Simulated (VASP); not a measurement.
# Sn4P (P-3m1) in VASP: single point with PBE

Aim: the single point of Sn4P with PBE.

All numbers are computed with VASP 6.6.1; they aren't measurements. Logs are shortened: lines on timing, memory, paths and dates and some standing lists are left out, and cuts for length are marked.

## Step 1: The cell of the first run

The structure is trigonal, space group P-3m1 (No. 164). Conventional cell: a = 4.024 Å, b = 4.024 Å, c = 9.570 Å, α = 90.00°, β = 90.00°, γ = 120.00°. Within 3.7 Å of Sn (site symmetry 3m) lie 3 P at 2.80 Å and 3 Sn at 3.25 Å. Sn (site symmetry 3m) has 13 Sn at 3.01 to 4.19 Å within 4.2 Å. Within 3.7 Å of P (site symmetry -3m) lie 6 Sn at 2.80 Å.

## Step 2: Single point, PBE

File INCAR:

```
PREC     = Accurate       # precision mode
ENCUT    = 500            # plane-wave cutoff, eV
EDIFF    = 1E-6           # SCF threshold, eV
ISMEAR   = 0              # smearing method
SIGMA    = 0.2            # smearing width, eV
LREAL    = False          # projectors in reciprocal space
LASPH    = True           # aspherical terms in the spheres
NELM     = 120            # most SCF steps
ALGO     = Normal         # electronic algorithm
ISIF     = 2              # what is computed and relaxed
LWAVE    = False          # write WAVECAR
LCHARG   = False          # write CHGCAR
GGA      = PE             # functional
NBANDS   = 38             # bands
GGA_COMPAT= False
```

File KPOINTS:

```
regular mesh
0
Gamma
  5 5 2
```

File POSCAR:

```
Sn4P
1.0
    4.0243475915      0.0000000000      0.0000000000
   -2.0121737958      3.4851872479      0.0000000000
    0.0000000000      0.0000000000      9.5702728727
Sn P
4 1
Direct
    0.6666666667      0.3333333333      0.8375349734
    0.3333333333      0.6666666667      0.1624650266
    0.6666666667      0.3333333333      0.3997695630
    0.3333333333      0.6666666667      0.6002304370
    0.0000000000      0.0000000000      0.0000000000
```

Potentials or basis: VASP PAW PBE potentials, release 64 (Sn_d, P).

The run is started by

```
> cat potpaw_PBE.64/Sn_d/POTCAR potpaw_PBE.64/P/POTCAR > POTCAR
> mpirun -np 1 vasp_std > vasp.out
```

OUTCAR:

```text
PREC = Accurate
   ENCUT = 500
   EDIFF = 1E-6
   ISMEAR = 0
   LREAL = False
   LASPH = True
   NELM = 120
   ISIF = 2
   GGA = PE

 ion  position               nearest neighbor table
   1  0.667  0.333  0.838-   5 2.80   5 2.80   5 2.80   4 3.25   4 3.25   4 3.25
   2  0.333  0.667  0.162-   5 2.80   5 2.80   5 2.80   3 3.25   3 3.25   3 3.25
   3  0.667  0.333  0.400-   4 3.01   4 3.01   4 3.01   2 3.25   2 3.25   2 3.25
   4  0.333  0.667  0.600-   3 3.01   3 3.01   3 3.01   1 3.25   1 3.25   1 3.25
   5  0.000  0.000  0.000-   1 2.80   2 2.80   1 2.80   2 2.80   1 2.80   2 2.80

  LATTYP: Found a hexagonal cell.
 ALAT       =     4.0243475915
 C/A-ratio  =     2.3780930089

  Lattice vectors:

 A1 = (   4.0243475915,   0.0000000000,   0.0000000000)
 A2 = (  -2.0121737958,   3.4851872479,   0.0000000000)
 A3 = (   0.0000000000,   0.0000000000,   9.5702728727)

Analysis of symmetry for initial positions (statically):
=====================================================================
 Subroutine PRICEL returns:
 Original cell was already a primitive cell.

 Routine SETGRP: Setting up the symmetry group for a
 hexagonal supercell.

 Subroutine GETGRP returns: Found 12 space group operations
 (whereof 12 operations were pure point group operations)
 out of a pool of 24 trial point group operations.

The static configuration has the point symmetry D_3d.

Analysis of symmetry for dynamics (positions and initial velocities):
=====================================================================
 Subroutine PRICEL returns:
 Original cell was already a primitive cell.

 Routine SETGRP: Setting up the symmetry group for a
 hexagonal supercell.

 Subroutine GETGRP returns: Found 12 space group operations
 (whereof 12 operations were pure point group operations)
 out of a pool of 24 trial point group operations.

The dynamic configuration has the point symmetry D_3d.

 Subroutine INISYM returns: Found 12 space group operations
 (whereof 12 operations are pure point group operations),
 and found     1 'primitive' translations

----------------------------------------------------------------------------------------

                                     Primitive cell

  volume of cell :     134.2289

  direct lattice vectors                    reciprocal lattice vectors
     4.024347591  0.000000000  0.000000000     0.248487482  0.143464315  0.000000000
    -2.012173796  3.485187248  0.000000000     0.000000000  0.286928629  0.000000000
     0.000000000  0.000000000  9.570272873     0.000000000  0.000000000  0.104490229

  length of vectors
     4.024347591  4.024347592  9.570272873     0.286928629  0.286928629  0.104490229

  position of ions in fractional coordinates (direct lattice)
     0.666666667  0.333333333  0.837534973
     0.333333333  0.666666667  0.162465027
     0.666666667  0.333333333  0.399769563
     0.333333333  0.666666667  0.600230437
     0.000000000  0.000000000  0.000000000

  ion indices of the primitive-cell ions
   primitive index   ion index
                 1           1
                 2           2
                 3           3
                 4           4
                 5           5

----------------------------------------------------------------------------------------

 KPOINTS: regular mesh

Automatic generation of k-mesh.
 Grid dimensions read from file:
 generate k-points for:    5    5    2

 Generating k-lattice:

  Cartesian coordinates                     Fractional coordinates (reciprocal lattice)
     0.049697496  0.028692863  0.000000000     0.200000000  0.000000000  0.000000000
     0.000000000  0.057385726  0.000000000     0.000000000  0.200000000  0.000000000
     0.000000000  0.000000000  0.052245114     0.000000000  0.000000000  0.500000000

  Length of vectors
     0.057385726  0.057385726  0.052245114

  Shift w.r.t. Gamma in fractional coordinates (k-lattice)
     0.000000000  0.000000000  0.000000000

 Subroutine IBZKPT returns following result:
 ===========================================

 Found     10 irreducible k-points:

 Following reciprocal coordinates:
            Coordinates               Weight
  0.000000  0.000000  0.000000      1.000000
  0.200000 -0.000000  0.000000      6.000000
  0.400000 -0.000000  0.000000      6.000000
  0.200000  0.200000  0.000000      6.000000
  0.400000  0.200000  0.000000      6.000000
  0.000000  0.000000  0.500000      1.000000
  0.200000 -0.000000  0.500000      6.000000
  0.400000 -0.000000  0.500000      6.000000
  0.200000  0.200000  0.500000      6.000000
  0.400000  0.200000  0.500000      6.000000
   k-points           NKPTS =     10   k-points in BZ     NKDIM =     10   number of bands    NBANDS=     38
   number of dos      NEDOS =    301   number of ions     NIONS =      5
   total plane-waves  NPLWV =  63000
   dimension x,y,z NGX =    30 NGY =   30 NGZ =   70
   dimension x,y,z NGXF=    60 NGYF=   60 NGZF=  140
   ions per type =               4   1
   NGX,Y,Z   is equivalent  to a cutoff of  12.39, 12.39, 12.16 a.u.
   NGXF,Y,Z  is equivalent  to a cutoff of  24.79, 24.79, 24.32 a.u.
 SYSTEM =  unknown system
   PREC   = accura    normal or accurate (medium, high low for compatibility)
   ISTART =      0    job   : 0-new  1-cont  2-samecut
   ICHARG =      2    charge: 1-file 2-atom 10-const
   ISPIN  =      1    spin polarized calculation?
   LNONCOLLINEAR =      F non collinear calculations
   LSORBIT =      F    spin-orbit coupling
   LASPH  =      T    aspherical Exc in radial PAW
   ENCUT  =  500.0 eV  36.75 Ry    6.06 a.u.   7.34  7.34 17.45*2*pi/ulx,y,z
   NELM   =    120;   NELMIN=  2; NELMDL= -5     # of ELM steps
   EDIFF  = 0.1E-05   stopping-criterion for ELM
   LREAL  =      F    real-space projection
   EDIFFG = 0.1E-04   stopping-criterion for IOM
   NSW    =      0    number of steps for IOM
   IBRION =     -1    ionic relax: 0-MD 1-quasi-New 2-CG
   NFREE  =      0    steps in history (QN), initial steepest desc. (CG)
   ISIF   =      2    stress and relaxation
   ISYM   =      2    0-nonsym 1-usesym 2-fastsym
   POTIM  = 0.5000    time-step for ionic-motion
   TEBEG  =    0.0;   TEEND  =   0.0 temperature during run
   PSTRESS=    0.0 pullay stress
   NELECT =      61.0000    total number of electrons
   NUPDOWN=      -1.0000    fix difference up-down
   EMIN   =  10.00;   EMAX   =-10.00  energy-range for DOS
   EFERMI =   0.00;   METHOD = LEGACY
   ISMEAR =     0;   SIGMA  =   0.20  broadening in eV -4-tet -1-fermi 0-gaus
   EFERMI_NEDOS =   21; number of points for ismear=-14 and -15
   IALGO  =     38    algorithm
   IMIX   =      4    mixing-type and parameters
     AMIX     =   0.40;   BMIX     =  1.00
     AMIX_MAG =   1.60;   BMIX_MAG =  1.00
  volume/ion in A,a.u.               =      26.85       181.16
  Fermi-wavevector in a.u.,A,eV,Ry     =   1.258644  2.378492 21.554131  1.584184
  Thomas-Fermi vector in A             =   2.392243
   LORBIT       =      0    0 simple, 1 ext, 2 COOP (PROOUT), +10 PAW based schemes
   GGA     = PE    functional components
   LHFCALC =     F    Hartree Fock is set to
   AEXX    =    0.0000 exact exchange contribution
   IVDW    =     0    specifies the selected vdW correction
   LEPSILON=     F    determine dielectric tensor
   LRPA    =     F    only Hartree local field effects (RPA)
 non-spin polarized calculation
 Gauss-broadening in eV      SIGMA  =   0.20
  energy-cutoff  :      500.00
  volume of cell :      134.23
 maximum number of plane-waves:      3449
 NGX is ok and might be reduce to    30

 number of electron      60.9999963 magnetization

 Free energy of the ion-electron system (eV)
  ---------------------------------------------------
  ext. energy  EPLUGINS =         0.00000000
  ---------------------------------------------------
  free energy    TOTEN  =       -20.49440872 eV

  energy without entropy =      -20.44446870  energy(sigma->0) =      -20.46943871

 E-fermi :   7.2771     XC(G=0):  -9.9874

 val. band max:        7.1764079804   @ k =   0.0000   0.0000   0.0000
 cond. band min:       7.2779481718   @ k =   0.4000   0.2000   0.5000
 fundamental gap:      0.1015401914
 Fermi energy:         7.2770502449

 k-point     1 :       0.0000    0.0000    0.0000
  band No.  band energies     occupation
      1     -14.4060      2.00000
      2     -14.4060      2.00000
      3     -14.3995      2.00000
      4     -14.3995      2.00000
      5     -14.3752      2.00000
      6     -14.3752      2.00000
[... 30 lines left out ...]
     37      10.8030      0.00000
     38      11.7961      0.00000

 k-point     2 :       0.2000   -0.0000    0.0000
  band No.  band energies     occupation
      1     -14.4074      2.00000
      2     -14.3991      2.00000
      3     -14.3979      2.00000
      4     -14.3945      2.00000
      5     -14.3769      2.00000
      6     -14.3708      2.00000
[... 30 lines left out ...]
     37      11.2893      0.00000
     38      12.2325      0.00000

 k-point     3 :       0.4000   -0.0000    0.0000
  band No.  band energies     occupation
      1     -14.4144      2.00000
      2     -14.4033      2.00000
      3     -14.3950      2.00000
      4     -14.3840      2.00000
      5     -14.3809      2.00000
      6     -14.3710      2.00000
[... 30 lines left out ...]
     37      11.9354      0.00000
     38      12.3033      0.00000

 k-point     4 :       0.2000    0.2000    0.0000
  band No.  band energies     occupation
      1     -14.4161      2.00000
      2     -14.3939      2.00000
      3     -14.3933      2.00000
      4     -14.3876      2.00000
      5     -14.3753      2.00000
      6     -14.3745      2.00000
[... 30 lines left out ...]
     37      11.5641      0.00000
     38      12.4295      0.00000

 k-point     5 :       0.4000    0.2000    0.0000
  band No.  band energies     occupation
      1     -14.4255      2.00000
      2     -14.3922      2.00000
      3     -14.3884      2.00000
      4     -14.3805      2.00000
      5     -14.3776      2.00000
      6     -14.3671      2.00000
[... 30 lines left out ...]
     37      12.2695      0.00000
     38      12.3937      0.00000

 k-point     6 :       0.0000    0.0000    0.5000
  band No.  band energies     occupation
      1     -14.4089      2.00000
      2     -14.4089      2.00000
      3     -14.3973      2.00000
      4     -14.3973      2.00000
      5     -14.3769      2.00000
      6     -14.3769      2.00000
[... 30 lines left out ...]
     37      11.7401      0.00000
     38      11.7514      0.00000

 k-point     7 :       0.2000   -0.0000    0.5000
  band No.  band energies     occupation
      1     -14.4108      2.00000
      2     -14.4030      2.00000
      3     -14.3943      2.00000
      4     -14.3925      2.00000
      5     -14.3808      2.00000
      6     -14.3713      2.00000
[... 30 lines left out ...]
     37      11.1239      0.00000
     38      11.7087      0.00000

 k-point     8 :       0.4000   -0.0000    0.5000
  band No.  band energies     occupation
      1     -14.4141      2.00000
      2     -14.3967      2.00000
      3     -14.3964      2.00000
      4     -14.3889      2.00000
      5     -14.3836      2.00000
      6     -14.3706      2.00000
[... 30 lines left out ...]
     37      11.2363      0.00000
     38      11.4528      0.00000

 k-point     9 :       0.2000    0.2000    0.5000
  band No.  band energies     occupation
      1     -14.4142      2.00000
      2     -14.3968      2.00000
      3     -14.3917      2.00000
      4     -14.3887      2.00000
      5     -14.3777      2.00000
      6     -14.3740      2.00000
[... 30 lines left out ...]
     37      12.1277      0.00000
     38      12.5629      0.00000

 k-point    10 :       0.4000    0.2000    0.5000
  band No.  band energies     occupation
      1     -14.4167      2.00000
      2     -14.3970      2.00000
      3     -14.3883      2.00000
      4     -14.3865      2.00000
      5     -14.3766      2.00000
      6     -14.3694      2.00000
[... 30 lines left out ...]
     37      12.1983      0.00000
     38      12.2966      0.00000

------------------------ aborting loop because EDIFF is reached ----------------------------------------

  FORCE on cell =-STRESS in cart. coord.  units (eV):
  Direction    XX          YY          ZZ          XY          YZ          ZX
  --------------------------------------------------------------------------------------
  -------------------------------------------------------------------------------------
  Total        0.0759885      0.0759885     -0.0363674     -0.0000000     -0.0000000     -0.0000000
  in kB        0.9070113      0.9070113     -0.4340868     -0.0000000     -0.0000000     -0.0000000
  external PRESSURE =       0.4599786 kB  Pullay stress =       0.0000000 kB

 VOLUME and BASIS-vectors are now :
 -----------------------------------------------------------------------------
  energy-cutoff  :      500.00
  volume of cell :      134.23
      direct lattice vectors                 reciprocal lattice vectors
     4.024347591  0.000000000  0.000000000     0.248487482  0.143464315  0.000000000
    -2.012173796  3.485187248  0.000000000     0.000000000  0.286928629  0.000000000
     0.000000000  0.000000000  9.570272873     0.000000000  0.000000000  0.104490229

 POSITION                                       TOTAL-FORCE (eV/Angst)
 -----------------------------------------------------------------------------------
      2.01217      1.16173      8.01544         0.000000      0.000000      0.001717
     -0.00000      2.32346      1.55483        -0.000000     -0.000000     -0.001717
      2.01217      1.16173      3.82590        -0.000000     -0.000000      0.047039
     -0.00000      2.32346      5.74437         0.000000      0.000000     -0.047039
      0.00000      0.00000      0.00000        -0.000000      0.000000      0.000000
 -----------------------------------------------------------------------------------
    total drift:                               -0.000000      0.000000      0.000000

  FREE ENERGIE OF THE ION-ELECTRON SYSTEM (eV)
  ---------------------------------------------------
  free  energy   TOTEN  =       -20.4944087169 eV

  energy  without entropy=      -20.4444687003  energy(sigma->0) =      -20.46943871
```

Run time: 64 s. Hardware: 1 thread of Intel Xeon 8481C, shared host; peak memory 0.24 GiB.

What came out:

```
Free energy            : -20.4944 eV
Pressure               : 0.0 GPa
Largest force          : 0.047 eV/Å
Band gap on the k mesh : zero (an odd number of electrons rules out a gap without spin polarisation)
```

Forces on the atoms (eV/Å):
```
Sn   0.000  0.000  0.002
Sn   0.000  0.000 -0.002
Sn   0.000  0.000  0.047
Sn   0.000  0.000 -0.047
P    0.000  0.000  0.000
```

Caveat: the k points lie up to 0.36 Å⁻¹ apart, too coarse for converged energies and pressures of a metal; spin-orbit coupling is left out, which moves the levels of the heavy elements.

The gap in the log of VASP goes by the Fermi energy; the results here count the filled bands.